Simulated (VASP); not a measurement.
Here is a VASP 6.6.1 calculation.

The input INCAR:

```
PREC     = Accurate       # precision mode
ENCUT    = 600            # plane-wave cutoff, eV
EDIFF    = 1E-7           # SCF threshold, eV
ISMEAR   = 0              # smearing method
SIGMA    = 0.05           # smearing width, eV
LREAL    = False          # projectors in reciprocal space
LASPH    = True           # aspherical terms in the spheres
NELM     = 80             # most SCF steps
ALGO     = Normal         # electronic algorithm
ISIF     = 4              # what is computed and relaxed
LWAVE    = False          # write WAVECAR
LCHARG   = False          # write CHGCAR
GGA      = PE             # functional
IBRION   = 2              # ionic algorithm
NSW      = 60             # ionic steps
EDIFFG   = -0.01          # ionic threshold
```

Contents of KPOINTS:

```
Automatic mesh
0
Gamma
  12 12 6
```

The input POSCAR:

```
MnS
1.0
    3.4744448950      0.0000000000      0.0000000000
   -1.7372224475      3.0089575431      0.0000000000
    0.0000000000      0.0000000000      6.0523957630
Mn S
2 2
Direct
    0.3333333333      0.6666666667      0.0104739061
    0.6666666667      0.3333333333      0.5104739061
    0.3333333333      0.6666666667      0.3745260939
    0.6666666667      0.3333333333      0.8745260939
```

Potentials or basis: VASP PAW PBE potentials, release 64 (Mn_pv, S).

Launch:

```sh
$ cat potpaw_PBE.64/Mn_pv/POTCAR potpaw_PBE.64/S/POTCAR > POTCAR
$ mpirun -np 1 vasp_std > vasp.out
```

Q: What does it give for the band gap on the k mesh?

A: Zero (bands 19 and 20 overlap by 1.19 eV).

Step by step:
```tsv
step	energy change (eV)	largest force (eV/Å)	pressure (GPa)	volume (Å³)
1	0.0000	0.0388	-2.40	63.27
2	-0.0001	0.0086	-2.36	63.27
3	-0.0001	0.0054	-2.37	63.27
4	-0.0003	0.0022	-2.33	63.27
5	-0.0003	0.0025	-2.31	63.27
```

Caveat: the run has no spin polarisation; semilocal functionals often make such compounds metallic where correlation or magnetic order opens a gap, which also shifts bond lengths. Spin polarisation is off, so any magnetic state and its effect on volume and gap are missing.

The PBE cell relaxation behind this (4 atoms in its input) took 3.3 min of wall time on one MPI rank of AMD EPYC 9R45 (Zen 5). The host was shared with other jobs.
